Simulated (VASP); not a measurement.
# HfAl2Si2 (I4/mmm) in VASP: single point with HSE06

Aim: the single point of HfAl2Si2 with HSE06.

Everything below comes from runs of VASP 6.6.1. Logs are shortened: lines on timing, memory, paths and dates and some standing lists are left out, and cuts for length are marked.

### 1 The cell of the first run

The structure is tetragonal, space group I4/mmm (No. 139). The conventional cell has a = 3.882 Å, b = 3.882 Å, c = 10.016 Å, α = 90.00°, β = 90.00°, γ = 90.00°. Within 3.2 Å of Al (site symmetry -4m2) lie 4 Si at 2.31 Å and 4 Al at 2.74 Å and 4 Hf at 3.17 Å. Within 3.1 Å of Si (site symmetry 4mm) lie 4 Al at 2.31 Å and 1 Si at 2.50 Å and 4 Hf at 3.02 Å. Hf (site symmetry 4/mmm) has 10 Si at 3.02 to 3.76 Å and 8 Al at 3.17 Å and 4 Hf at 3.88 Å within 4.0 Å.

### 2 Single point, HSE06

Input file POSCAR:

```
HfAl2Si2
1.0
    0.0000000000      3.8817090000      0.0000000000
    3.8817090000      0.0000000000      0.0000000000
    1.9408540000      1.9408540000     -5.0078190000
Al Si Hf
2 2 1
Direct
    0.7500000000      0.2500000000      0.5000000000
    0.2500000000      0.7500000000      0.5000000000
    0.3750000000      0.3750000000      0.2500000000
    0.6250000000      0.6250000000      0.7500000000
    0.0000000000      0.0000000000      0.0000000000
```

Input file INCAR.step1:

```
SYSTEM = HfAl2Si2
PREC = Accurate
ENCUT = 400
EDIFF = 1E-5
ISMEAR = 1
SIGMA = 0.0403
LREAL = .False.
LASPH = .True.
NELM = 120
ALGO = Normal
ISIF = 2
LWAVE = .True.
LCHARG = .False.
NBANDS = 20
GGA = PE
GGA_COMPAT = .False.
```

Input file INCAR.step2:

```
SYSTEM = HfAl2Si2
PREC = Accurate
ENCUT = 400
EDIFF = 1E-6
ISMEAR = 1
SIGMA = 0.0403
LREAL = .False.
LASPH = .True.
NELM = 120
ALGO = Normal
ISIF = 2
LWAVE = .False.
LCHARG = .False.
GGA = PE
LHFCALC = .True.
HFSCREEN = 0.2079
PRECFOCK = Normal
NBANDS = 20
ISTART = 1
GGA_COMPAT = .False.
```

Input file KPOINTS:

```
regular mesh
0
Gamma
  3 3 3
  0 0 0
```

Potentials or basis: VASP PAW PBE potentials, release 64 (Al, Si, Hf_pv).

On the command line:

```
> cat potpaw_PBE.64/Al/POTCAR potpaw_PBE.64/Si/POTCAR potpaw_PBE.64/Hf_pv/POTCAR > POTCAR
> cp INCAR.step1 INCAR
> mpirun -np 1 vasp_std > vasp.out
> cp INCAR.step2 INCAR
> mpirun -np 1 vasp_std > vasp.out
```

OUTCAR:

```text
SYSTEM = HfAl2Si2
   PREC = Accurate
   ENCUT = 400
   EDIFF = 1E-6
   ISMEAR = 1
   LREAL = .False.
   LASPH = .True.
   NELM = 120
   ISIF = 2
   GGA = PE
   LHFCALC = .True.
   HFSCREEN = 0.2079
   PRECFOCK = Normal
   ISTART = 1

 ion  position               nearest neighbor table
   1  0.750  0.250  0.500-   3 2.31   4 2.31   3 2.31   4 2.31   2 2.74   2 2.74   2 2.74   2 2.74
                             5 3.17   5 3.17   5 3.17   5 3.17
   2  0.250  0.750  0.500-   3 2.31   4 2.31   3 2.31   4 2.31   1 2.74   1 2.74   1 2.74   1 2.74
                             5 3.17   5 3.17   5 3.17   5 3.17
   3  0.375  0.375  0.250-   1 2.31   2 2.31   2 2.31   1 2.31   4 2.50   5 3.02   5 3.02   5 3.02
                             5 3.02
   4  0.625  0.625  0.750-   1 2.31   2 2.31   2 2.31   1 2.31   3 2.50   5 3.02   5 3.02   5 3.02
                             5 3.02
   5  0.000  0.000  0.000-   3 3.02   4 3.02   4 3.02   4 3.02   3 3.02   3 3.02   4 3.02   3 3.02
                             2 3.17   1 3.17   2 3.17   1 3.17   1 3.17   2 3.17   2 3.17   1 3.17

  LATTYP: Found a body centered tetragonal cell.
 ALAT       =     3.8817090000
 C/A-ratio  =     2.5802135090

  Lattice vectors:

 A1 = (  -1.9408540000,   1.9408550000,   5.0078190000)
 A2 = (   1.9408550000,  -1.9408540000,   5.0078190000)
 A3 = (   1.9408540000,   1.9408540000,  -5.0078190000)

Analysis of symmetry for initial positions (statically):
=====================================================================
 Subroutine PRICEL returns:
 Original cell was already a primitive cell.

 Routine SETGRP: Setting up the symmetry group for a
 body centered tetragonal supercell.

 Subroutine GETGRP returns: Found 16 space group operations
 (whereof 16 operations were pure point group operations)
 out of a pool of 16 trial point group operations.

The static configuration has the point symmetry D_4h.

Analysis of symmetry for dynamics (positions and initial velocities):
=====================================================================
 Subroutine PRICEL returns:
 Original cell was already a primitive cell.

 Routine SETGRP: Setting up the symmetry group for a
 body centered tetragonal supercell.

 Subroutine GETGRP returns: Found 16 space group operations
 (whereof 16 operations were pure point group operations)
 out of a pool of 16 trial point group operations.

The dynamic configuration has the point symmetry D_4h.

 Subroutine INISYM returns: Found 16 space group operations
[... 94 lines left out ...]
   PSTRESS=    0.0 pullay stress
   NELECT =      24.0000    total number of electrons
   NUPDOWN=      -1.0000    fix difference up-down
   EMIN   =  10.00;   EMAX   =-10.00  energy-range for DOS
   EFERMI =   0.00;   METHOD = LEGACY
   ISMEAR =     1;   SIGMA  =   0.04  broadening in eV -4-tet -1-fermi 0-gaus
   EFERMI_NEDOS =   21; number of points for ismear=-14 and -15
   IALGO  =     38    algorithm
   IMIX   =      1    mixing-type and parameters
     AMIX     =   0.40;   BMIX     =  1.00
     AMIX_MAG =   1.60;   BMIX_MAG =  1.00
  volume/ion in A,a.u.               =      15.09       101.84
  Fermi-wavevector in a.u.,A,eV,Ry     =   1.117499  2.111766 16.991003  1.248804
  Thomas-Fermi vector in A             =   2.254122
   LORBIT       =      0    0 simple, 1 ext, 2 COOP (PROOUT), +10 PAW based schemes
   GGA     = PE    functional components
   LHFCALC =     T    Hartree Fock is set to
   PRECFOCK=normal    Normal, Fast or Accurate (Low or Medium for compatibility)
   ENCUT4O =  -1.0   cutoff for four orbital integrals eV
   NKREDX  =     1    reduce k-point grid by
   NKREDY  =     1    reduce k-point grid by
   NKREDZ  =     1    reduce k-point grid by
   AEXX    =    0.2500 exact exchange contribution
   HFSCREEN=    0.2079 screening length (either q_TF or 0.3 A-1)
   HFSCREENC=   0.2079 screening length for correlation (either q_TF or 0.3 A-1)
   ENCUTFOCK=  -1.0 apply spherical cutoff to Coloumb kernel
   IVDW    =     0    specifies the selected vdW correction
   LEPSILON=     F    determine dielectric tensor
   LRPA    =     F    only Hartree local field effects (RPA)
 non-spin polarized calculation
 Methfessel and Paxton  Order N= 1 SIGMA  =   0.04
  energy-cutoff  :      400.00
  volume of cell :       75.46
 maximum number of plane-waves:      1374
 NGX is ok and might be reduce to    28

 number of electron      24.0000000 magnetization

 Free energy of the ion-electron system (eV)
  ---------------------------------------------------
  ext. energy  EPLUGINS =         0.00000000
  ---------------------------------------------------
  free energy    TOTEN  =       -30.32148439 eV

  energy without entropy =      -30.31903230  energy(sigma->0) =      -30.32066702

 E-fermi :   9.5496     XC(G=0):  -9.2125

 val. band max:        9.4407187784   @ k =  -0.3333   0.0000   0.3333
 cond. band min:       9.5548796073   @ k =   0.3333   0.0000  -0.0000
 fundamental gap:      0.1141608288
 Fermi energy:         9.5495568238

 k-point     1 :       0.0000    0.0000    0.0000
  band No.  band energies     occupation
      1     -24.8156      2.00000
      2     -24.8156      2.00000
      3     -24.8095      2.00000
      4      -5.7022      2.00000
      5       0.1072      2.00000
      6       1.1563      2.00000
[... 127 lines left out ...]
     19      15.3053      0.00000
     20      15.7033      0.00000

------------------------ aborting loop because EDIFF is reached ----------------------------------------

  FORCE on cell =-STRESS in cart. coord.  units (eV):
  Direction    XX          YY          ZZ          XY          YZ          ZX
  --------------------------------------------------------------------------------------
  -------------------------------------------------------------------------------------
  Total        9.9989321      9.9989321      4.2714839      0.0000000      0.0000004      0.0000004
  in kB      212.3095990    212.3095990     90.6973896      0.0000000      0.0000091      0.0000091
  external PRESSURE =     171.7721959 kB  Pullay stress =       0.0000000 kB

 VOLUME and BASIS-vectors are now :
 -----------------------------------------------------------------------------
  energy-cutoff  :      400.00
  volume of cell :       75.46
      direct lattice vectors                 reciprocal lattice vectors
     0.000000000  3.881709000  0.000000000     0.000000000  0.257618487  0.099843838
     3.881709000  0.000000000  0.000000000     0.257618487  0.000000000  0.099843838
     1.940854000  1.940854000 -5.007819000     0.000000000  0.000000000 -0.199687728

 POSITION                                       TOTAL-FORCE (eV/Angst)
 -----------------------------------------------------------------------------------
      1.94085      3.88171     -2.50391        -0.000000      0.000000     -0.000000
      3.88171      1.94085     -2.50391         0.000000     -0.000000      0.000000
      1.94085      1.94085     -1.25195         0.000000      0.000000      3.675767
      3.88171      3.88171     -3.75586        -0.000000     -0.000000     -3.675767
      0.00000      0.00000      0.00000        -0.000000     -0.000000      0.000000
 -----------------------------------------------------------------------------------
    total drift:                               -0.000007     -0.000002     -0.000003

  FREE ENERGIE OF THE ION-ELECTRON SYSTEM (eV)
  ---------------------------------------------------
  free  energy   TOTEN  =       -30.3214843876 eV

  energy  without entropy=      -30.3190322997  energy(sigma->0) =      -30.32066702
```

OUTCAR.step1:

```text
SYSTEM = HfAl2Si2
   PREC = Accurate
   ENCUT = 400
   EDIFF = 1E-5
   ISMEAR = 1
   LREAL = .False.
   LASPH = .True.
   NELM = 120
[... 355 lines left out ...]
      1.94085      1.94085     -1.25195         0.000000      0.000000      3.659744
      3.88171      3.88171     -3.75586        -0.000000     -0.000000     -3.659744
      0.00000      0.00000      0.00000        -0.000000     -0.000000      0.000000
 -----------------------------------------------------------------------------------
    total drift:                               -0.000000      0.000000      0.000000

  FREE ENERGIE OF THE ION-ELECTRON SYSTEM (eV)
  ---------------------------------------------------
  free  energy   TOTEN  =       -26.6361256192 eV

  energy  without entropy=      -26.6345533571  energy(sigma->0) =      -26.63560153
```

OSZICAR.step1:

```text
N       E                     dE             d eps       ncg     rms          rms(c)
DAV:   1     0.387307937719E+02    0.38731E+02   -0.92702E+03   240   0.840E+02
DAV:   2    -0.274968969015E+02   -0.66228E+02   -0.64653E+02   300   0.179E+02
DAV:   3    -0.295309615940E+02   -0.20341E+01   -0.20188E+01   336   0.241E+01
DAV:   4    -0.295496746999E+02   -0.18713E-01   -0.18690E-01   336   0.283E+00
DAV:   5    -0.295498835863E+02   -0.20889E-03   -0.20888E-03   304   0.281E-01    0.297E+01
DAV:   6    -0.266608948579E+02    0.28890E+01   -0.87983E+00   292   0.115E+01    0.202E+01
DAV:   7    -0.266508380985E+02    0.10057E-01   -0.77071E-01   300   0.416E+00    0.109E+01
DAV:   8    -0.266376704407E+02    0.13168E-01   -0.27147E-02   304   0.857E-01    0.147E+00
DAV:   9    -0.266362097066E+02    0.14607E-02   -0.73726E-03   308   0.352E-01    0.521E-01
DAV:  10    -0.266361239620E+02    0.85745E-04   -0.57537E-04   292   0.114E-01    0.118E-01
DAV:  11    -0.266361256192E+02   -0.16571E-05   -0.51887E-05   288   0.394E-02
   1 F= -.26636126E+02 E0= -.26635602E+02  d E =-.157226E-02
```

Run time: 4.7 min. Hardware: 1 thread of Intel Xeon (Emerald Rapids), shared host; peak memory 0.28 GiB.

Results:

```yaml
Free_energy: -30.3215 eV
Pressure: 17.2 GPa
Largest_force: 3.676 eV/Å
Band_gap_on_the_k_mesh: zero (bands 12 and 13 overlap by 1.05 eV)
```

Forces on the atoms (eV/Å):
```
Al   0.000  0.000  0.000
Al   0.000  0.000  0.000
Si   0.000  0.000  3.676
Si   0.000  0.000 -3.676
Hf   0.000  0.000  0.000
```

Caveat: the k points lie up to 0.58 Å⁻¹ apart, too coarse for converged energies and pressures of a metal; the PAW data sets were made with another functional, which shifts forces and pressure a little; spin-orbit coupling is left out, which moves the levels of the heavy elements.

The gap in the log of VASP goes by the Fermi energy; the results here count the filled bands.